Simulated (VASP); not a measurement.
# Y (P6_3/mmc) in VASP: single point with LDA

Aim: the single point of Y with LDA.

All numbers are computed with VASP 6.6.1; they aren't measurements. Logs are shortened: lines on timing, memory, paths and dates and some standing lists are left out, and cuts for length are marked.

### Step 1. The cell of the first run

Symmetry: P6_3/mmc, No. 194, hexagonal system. Conventional cell: a = 3.520 Å, b = 3.520 Å, c = 5.530 Å, α = 90.00°, β = 90.00°, γ = 120.00°. Y (site symmetry -6m2) has 12 Y at 3.43 to 3.52 Å within 4.5 Å.

### Step 2. Single point, LDA

Contents of INCAR:

```
ALGO = Normal ; EDIFF = 1E-6
ENCUT = 500 ; GGA_COMPAT = F
ISIF = 2 ; ISMEAR = 0
LASPH = T ; LCHARG = T
LELF = T ; LREAL = F
LVHAR = T ; LWAVE = F
NBANDS = 18 ; NELM = 120
PREC = Accurate ; SIGMA = 0.05
```

Contents of KPOINTS:

```
k-points
0
Gamma
  6 6 3
```

Contents of POSCAR:

```
Y
1.0
    3.5195608952      0.0000000000      0.0000000000
   -1.7597804476      3.0480291454      0.0000000000
    0.0000000000      0.0000000000      5.5297460290
Y
2
Direct
    0.3333333333      0.6666666667      0.2500000000
    0.6666666667      0.3333333333      0.7500000000
```

Potentials or basis: VASP PAW LDA potentials, release 64 (Y_sv).

Command:

```sh
$ cat potpaw_LDA.64/Y_sv/POTCAR > POTCAR
$ mpirun -np 1 vasp_std > vasp.out
```

OUTCAR:

```text
EDIFF = 1E-6
   ENCUT = 500
   ISIF = 2
   ISMEAR = 0
   LASPH = T
   LREAL = F
   NELM = 120
   PREC = Accurate

 ion  position               nearest neighbor table
   1  0.333  0.667  0.250-   2 3.43   2 3.43   2 3.43   2 3.43   2 3.43   2 3.43
   2  0.667  0.333  0.750-   1 3.43   1 3.43   1 3.43   1 3.43   1 3.43   1 3.43

  LATTYP: Found a hexagonal cell.
 ALAT       =     3.5195608952
 C/A-ratio  =     1.5711465702

  Lattice vectors:

 A1 = (   3.5195608952,   0.0000000000,   0.0000000000)
 A2 = (  -1.7597804476,   3.0480291454,   0.0000000000)
 A3 = (   0.0000000000,   0.0000000000,   5.5297460290)

Analysis of symmetry for initial positions (statically):
=====================================================================
 Subroutine PRICEL returns:
 Original cell was already a primitive cell.

 Routine SETGRP: Setting up the symmetry group for a
 hexagonal supercell.

 Subroutine GETGRP returns: Found 24 space group operations
 (whereof 12 operations were pure point group operations)
 out of a pool of 24 trial point group operations.

The static configuration has the point symmetry D_3d.
 The point group associated with its full space group is D_6h.

Analysis of symmetry for dynamics (positions and initial velocities):
=====================================================================
 Subroutine PRICEL returns:
 Original cell was already a primitive cell.

 Routine SETGRP: Setting up the symmetry group for a
 hexagonal supercell.

 Subroutine GETGRP returns: Found 24 space group operations
 (whereof 12 operations were pure point group operations)
 out of a pool of 24 trial point group operations.

The dynamic configuration has the point symmetry D_3d.
 The point group associated with its full space group is D_6h.

 Subroutine INISYM returns: Found 24 space group operations
 (whereof 12 operations are pure point group operations),
 and found     1 'primitive' translations

----------------------------------------------------------------------------------------

                                     Primitive cell

  volume of cell :      59.3216

  direct lattice vectors                    reciprocal lattice vectors
     3.519560895  0.000000000  0.000000000     0.284126353  0.164040426  0.000000000
    -1.759780448  3.048029145  0.000000000     0.000000000  0.328080852  0.000000000
     0.000000000  0.000000000  5.529746029     0.000000000  0.000000000  0.180840132

  length of vectors
     3.519560895  3.519560895  5.529746029     0.328080852  0.328080852  0.180840132

  position of ions in fractional coordinates (direct lattice)
     0.333333333  0.666666667  0.250000000
     0.666666667  0.333333333  0.750000000

  ion indices of the primitive-cell ions
   primitive index   ion index
                 1           1
                 2           2

----------------------------------------------------------------------------------------

 KPOINTS: k-points

Automatic generation of k-mesh.
 Grid dimensions read from file:
 generate k-points for:    6    6    3

 Generating k-lattice:

  Cartesian coordinates                     Fractional coordinates (reciprocal lattice)
     0.047354392  0.027340071  0.000000000     0.166666667 -0.000000000  0.000000000
     0.000000000  0.054680142  0.000000000     0.000000000  0.166666667  0.000000000
     0.000000000  0.000000000  0.060280044     0.000000000  0.000000000  0.333333333

  Length of vectors
     0.054680142  0.054680142  0.060280044

  Shift w.r.t. Gamma in fractional coordinates (k-lattice)
     0.000000000  0.000000000  0.000000000

 Subroutine IBZKPT returns following result:
 ===========================================

 Found     14 irreducible k-points:

 Following reciprocal coordinates:
            Coordinates               Weight
  0.000000  0.000000  0.000000      1.000000
  0.166667 -0.000000  0.000000      6.000000
  0.333333  0.000000  0.000000      6.000000
  0.500000 -0.000000  0.000000      3.000000
  0.166667  0.166667  0.000000      6.000000
  0.333333  0.166667  0.000000     12.000000
  0.333333  0.333333  0.000000      2.000000
  0.000000  0.000000  0.333333      2.000000
  0.166667 -0.000000  0.333333     12.000000
  0.333333  0.000000  0.333333     12.000000
  0.500000 -0.000000  0.333333      6.000000
  0.166667  0.166667  0.333333     12.000000
  0.333333  0.166667  0.333333     24.000000
  0.333333  0.333333  0.333333      4.000000
   k-points           NKPTS =     14   k-points in BZ     NKDIM =     14   number of bands    NBANDS=     18
   number of dos      NEDOS =    301   number of ions     NIONS =      2
   total plane-waves  NPLWV =  31360
   dimension x,y,z NGX =    28 NGY =   28 NGZ =   40
   dimension x,y,z NGXF=    56 NGYF=   56 NGZF=   80
   ions per type =               2
   NGX,Y,Z   is equivalent  to a cutoff of  13.23, 13.23, 12.03 a.u.
   NGXF,Y,Z  is equivalent  to a cutoff of  26.45, 26.45, 24.05 a.u.
 SYSTEM =  unknown system
   PREC   = accura    normal or accurate (medium, high low for compatibility)
   ISTART =      0    job   : 0-new  1-cont  2-samecut
   ICHARG =      2    charge: 1-file 2-atom 10-const
   ISPIN  =      1    spin polarized calculation?
   LNONCOLLINEAR =      F non collinear calculations
   LSORBIT =      F    spin-orbit coupling
   LASPH  =      T    aspherical Exc in radial PAW
   ENCUT  =  500.0 eV  36.75 Ry    6.06 a.u.   6.42  6.42 10.08*2*pi/ulx,y,z
   NELM   =    120;   NELMIN=  2; NELMDL= -5     # of ELM steps
   EDIFF  = 0.1E-05   stopping-criterion for ELM
   LREAL  =      F    real-space projection
[... 7 lines left out ...]
   TEBEG  =    0.0;   TEEND  =   0.0 temperature during run
   PSTRESS=    0.0 pullay stress
   NELECT =      22.0000    total number of electrons
   NUPDOWN=      -1.0000    fix difference up-down
   EMIN   =  10.00;   EMAX   =-10.00  energy-range for DOS
   EFERMI =   0.00;   METHOD = LEGACY
   ISMEAR =     0;   SIGMA  =   0.05  broadening in eV -4-tet -1-fermi 0-gaus
   EFERMI_NEDOS =   21; number of points for ismear=-14 and -15
   IALGO  =     38    algorithm
   IMIX   =      4    mixing-type and parameters
     AMIX     =   0.40;   BMIX     =  1.00
     AMIX_MAG =   1.60;   BMIX_MAG =  1.00
  volume/ion in A,a.u.               =      29.66       200.16
  Fermi-wavevector in a.u.,A,eV,Ry     =   1.176192  2.222680 18.822668  1.383427
  Thomas-Fermi vector in A             =   2.312560
   LORBIT       =      0    0 simple, 1 ext, 2 COOP (PROOUT), +10 PAW based schemes
   GGA     = CA    functional components
   LHFCALC =     F    Hartree Fock is set to
   AEXX    =    0.0000 exact exchange contribution
   IVDW    =     0    specifies the selected vdW correction
   LEPSILON=     F    determine dielectric tensor
   LRPA    =     F    only Hartree local field effects (RPA)
 non-spin polarized calculation
 Gauss-broadening in eV      SIGMA  =   0.05
  energy-cutoff  :      500.00
  volume of cell :       59.32
 maximum number of plane-waves:      1526
 NGX is ok and might be reduce to    28

 number of electron      22.0000000 magnetization

 Free energy of the ion-electron system (eV)
  ---------------------------------------------------
  ext. energy  EPLUGINS =         0.00000000
  ---------------------------------------------------
  free energy    TOTEN  =       -13.93481068 eV

  energy without entropy =      -13.93214907  energy(sigma->0) =      -13.93347988

 E-fermi :   3.3103     XC(G=0): -10.0446

 val. band max:        3.2235235076   @ k =   0.3333   0.1667   0.0000
 cond. band min:       3.3286037535   @ k =   0.1667   0.1667   0.0000
 fundamental gap:      0.1050802459
 Fermi energy:         3.3103432068

 k-point     1 :       0.0000    0.0000    0.0000
  band No.  band energies     occupation
      1     -38.8699      2.00000
      2     -38.7538      2.00000
      3     -19.4175      2.00000
      4     -18.7375      2.00000
      5     -18.7375      2.00000
      6     -18.6141      2.00000
[... 10 lines left out ...]
     17       6.2979      0.00000
     18       6.2979      0.00000

 k-point     2 :       0.1667   -0.0000    0.0000
  band No.  band energies     occupation
      1     -38.8490      2.00000
      2     -38.7466      2.00000
      3     -19.3500      2.00000
      4     -18.8740      2.00000
      5     -18.7823      2.00000
      6     -18.7546      2.00000
[... 10 lines left out ...]
     17       6.1916      0.00000
     18       6.3856      0.00000

 k-point     3 :       0.3333    0.0000    0.0000
  band No.  band energies     occupation
      1     -38.8029      2.00000
      2     -38.7361      2.00000
      3     -19.1844      2.00000
      4     -19.1470      2.00000
      5     -19.0134      2.00000
      6     -18.8651      2.00000
[... 10 lines left out ...]
     17       7.5315      0.00000
     18       7.8836      0.00000

 k-point     4 :       0.5000   -0.0000    0.0000
  band No.  band energies     occupation
      1     -38.7742      2.00000
      2     -38.7363      2.00000
      3     -19.2821      2.00000
      4     -19.1343      2.00000
      5     -19.0601      2.00000
      6     -18.9043      2.00000
[... 10 lines left out ...]
     17       9.2663      0.00000
     18       9.3918      0.00000

 k-point     5 :       0.1667    0.1667    0.0000
  band No.  band energies     occupation
      1     -38.8153      2.00000
      2     -38.7379      2.00000
      3     -19.2320      2.00000
      4     -19.0152      2.00000
      5     -19.0040      2.00000
      6     -18.8181      2.00000
[... 10 lines left out ...]
     17       7.0089      0.00000
     18       7.7375      0.00000

 k-point     6 :       0.3333    0.1667    0.0000
  band No.  band energies     occupation
      1     -38.7745      2.00000
      2     -38.7361      2.00000
      3     -19.2119      2.00000
      4     -19.0919      2.00000
      5     -19.0628      2.00000
      6     -18.9475      2.00000
[... 10 lines left out ...]
     17       8.5161      0.00000
     18       9.0679      0.00000

 k-point     7 :       0.3333    0.3333    0.0000
  band No.  band energies     occupation
      1     -38.7481      2.00000
      2     -38.7481      2.00000
      3     -19.1828      2.00000
      4     -19.0525      2.00000
      5     -19.0525      2.00000
      6     -18.9149      2.00000
[... 10 lines left out ...]
     17       8.4224      0.00000
     18       8.8699      0.00000

 k-point     8 :       0.0000    0.0000    0.3333
  band No.  band energies     occupation
      1     -38.8412      2.00000
      2     -38.7831      2.00000
      3     -19.2180      2.00000
      4     -18.7964      2.00000
      5     -18.7069      2.00000
      6     -18.7069      2.00000
[... 10 lines left out ...]
     17       7.3194      0.00000
     18       7.3194      0.00000

 k-point     9 :       0.1667   -0.0000    0.3333
  band No.  band energies     occupation
      1     -38.8236      2.00000
      2     -38.7724      2.00000
      3     -19.2046      2.00000
      4     -18.9074      2.00000
      5     -18.8075      2.00000
      6     -18.7451      2.00000
[... 10 lines left out ...]
     17       7.1578      0.00000
     18       7.2884      0.00000

 k-point    10 :       0.3333    0.0000    0.3333
  band No.  band energies     occupation
      1     -38.7863      2.00000
      2     -38.7528      2.00000
      3     -19.2692      2.00000
      4     -19.1564      2.00000
      5     -18.8991      2.00000
      6     -18.8178      2.00000
[... 10 lines left out ...]
     17       7.7926      0.00000
     18       7.9109      0.00000

 k-point    11 :       0.5000   -0.0000    0.3333
  band No.  band energies     occupation
      1     -38.7647      2.00000
      2     -38.7457      2.00000
      3     -19.3589      2.00000
      4     -19.2747      2.00000
      5     -18.8727      2.00000
      6     -18.8528      2.00000
[... 10 lines left out ...]
     17       9.0248      0.00000
     18       9.2229      0.00000

 k-point    12 :       0.1667    0.1667    0.3333
  band No.  band energies     occupation
      1     -38.7960      2.00000
      2     -38.7573      2.00000
      3     -19.2200      2.00000
      4     -19.0832      2.00000
      5     -18.8746      2.00000
      6     -18.8413      2.00000
[... 10 lines left out ...]
     17       7.5755      0.00000
     18       7.8413      0.00000

 k-point    13 :       0.3333    0.1667    0.3333
  band No.  band energies     occupation
      1     -38.7648      2.00000
      2     -38.7456      2.00000
      3     -19.2915      2.00000
      4     -19.2258      2.00000
      5     -18.9688      2.00000
      6     -18.8688      2.00000
[... 10 lines left out ...]
     17       8.1563      0.00000
     18       9.3163      0.00000

 k-point    14 :       0.3333    0.3333    0.3333
  band No.  band energies     occupation
      1     -38.7481      2.00000
      2     -38.7481      2.00000
      3     -19.2114      2.00000
      4     -19.2114      2.00000
      5     -19.1153      2.00000
      6     -18.9768      2.00000
[... 10 lines left out ...]
     17       8.3549      0.00000
     18       8.3549      0.00000

------------------------ aborting loop because EDIFF is reached ----------------------------------------

  FORCE on cell =-STRESS in cart. coord.  units (eV):
  Direction    XX          YY          ZZ          XY          YZ          ZX
  --------------------------------------------------------------------------------------
  -------------------------------------------------------------------------------------
  Total        0.0047914      0.0047914     -0.2265225      0.0000000     -0.0000000      0.0000000
  in kB        0.1294090      0.1294090     -6.1179958      0.0000000     -0.0000000      0.0000000
  external PRESSURE =      -1.9530592 kB  Pullay stress =       0.0000000 kB

 VOLUME and BASIS-vectors are now :
 -----------------------------------------------------------------------------
  energy-cutoff  :      500.00
  volume of cell :       59.32
      direct lattice vectors                 reciprocal lattice vectors
     3.519560895  0.000000000  0.000000000     0.284126353  0.164040426  0.000000000
    -1.759780448  3.048029145  0.000000000     0.000000000  0.328080852  0.000000000
     0.000000000  0.000000000  5.529746029     0.000000000  0.000000000  0.180840132

 POSITION                                       TOTAL-FORCE (eV/Angst)
 -----------------------------------------------------------------------------------
     -0.00000      2.03202      1.38244         0.000000      0.000000      0.000000
      1.75978      1.01601      4.14731        -0.000000     -0.000000      0.000000
 -----------------------------------------------------------------------------------
    total drift:                               -0.000000      0.000000     -0.000000

  FREE ENERGIE OF THE ION-ELECTRON SYSTEM (eV)
  ---------------------------------------------------
  free  energy   TOTEN  =       -13.9348106821 eV

  energy  without entropy=      -13.9321490691  energy(sigma->0) =      -13.93347988
```

Run time: 22 s. Hardware: 1 thread of Intel Xeon 8481C, shared host; peak memory 0.16 GiB.

What came out:

| Quantity | Value |
| --- | --- |
| Free energy | -13.9348 eV |
| Pressure | -0.2 GPa |
| Band gap on the k mesh | zero (bands 11 and 12 overlap by 1.70 eV) |

Stress tensor (GPa, compression positive):
```
 0.01  0.00  0.00
 0.00  0.01  0.00
 0.00  0.00 -0.61
```

Caveat: the k points lie up to 0.38 Å⁻¹ apart, too coarse for converged energies and pressures of a metal.

The gap in the log of VASP goes by the Fermi energy; the results here count the filled bands.